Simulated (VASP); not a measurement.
Ho3N:

```
CELL_PARAMETERS angstrom
0.00000 3.85135 4.68231
2.53790 0.00000 4.68231
2.53790 3.85135 0.00000
ATOMIC_POSITIONS crystal
Ho 0.00000 0.00000 0.00000
Ho 0.29989 0.70011 0.29989
Ho 0.70011 0.29989 0.70011
N 0.50000 0.50000 0.50000
```

The cell was generated, and may not be a known phase.

| Property | Result |
| --- | --- |
| Program | VASP 6.6.1 |
| Task | relaxation of cell and atoms |
| Functional | PBE |
| Potentials or basis | VASP PAW PBE potentials, release 64 (Ho_3, N), 4f in core |
| Cutoff | 600 eV |
| k mesh | 5 × 5 × 5 |
| Occupations | gaussian, width 0.2 eV |
| Spin | no spin polarisation |

At the start: pressure 95.4 GPa; volume 22.88 Å³/atom.

Question: Where does the relaxation end?

Answer: Over 21 steps the energy falls by 4573.8 meV/atom and the volume is 22.83 Å³/atom (-0.2 %); space group Fmmm (No. 69, to 0.1 Å) before, I4/mmm (No. 139, to 0.1 Å).

Step by step:
```tsv
step	energy change (eV)	largest force (eV/Å)	pressure (GPa)	volume (Å³)
1	0.0000	28.5855	95.44	91.53
2	-1.0638	1.3745	-8.09	292.41
3	-3.4080	1.9542	-6.86	265.59
4	-4.5736	2.4147	-6.33	250.01
5	-7.0167	4.0188	-4.82	206.54
6	-5.2151	13.5610	14.17	147.22
7	-5.8036	6.9268	-1.83	201.88
8	-11.0905	1.4574	-9.85	182.45
9	-11.0580	1.5213	-9.83	183.37
10	-12.6177	1.8531	6.79	120.34
11	-13.1316	2.0242	-2.50	136.45
12	-15.0976	1.6922	1.12	109.53
13	-15.2024	1.2813	4.27	101.00
14	-17.1984	0.3303	2.25	92.94
15	-17.6800	1.5130	4.30	88.33
16	-17.6999	1.8793	5.61	86.94
17	-18.1607	0.8728	-2.13	94.67
18	-18.1746	0.6588	-3.42	96.25
19	-18.2852	0.2873	-0.57	92.38
20	-18.2856	0.2631	-0.37	92.15
21	-18.2951	0.0325	0.09	91.34
```

Final structure:
```xyz
4
Lattice="0.0000 8.1497 2.3742 2.3603 0.0000 2.3742 2.3603 8.1497 0.0000" Properties=species:S:1:pos:R:3 pbc="T T T"
Ho    0.0000    0.0000    0.0000
Ho    2.3603    3.0006    2.3742
Ho    2.3603   13.2987    2.3742
N     2.3603    8.1497    2.3742
```

Caveat: a cell axis changed by over 15 % at a fixed basis, so the end point is rough; the run has no spin polarisation; the relaxation stopped at a loose force limit of 0.08 eV/Å, so its end isn't a converged minimum.

Run time: the PBE cell relaxation behind this (4 atoms in its input) took 22 min of wall time on one MPI rank of Intel Xeon Platinum 8488C (Sapphire Rapids). Launch command: `mpirun -np 1 vasp_std > vasp.out`. The host was shared with other jobs.
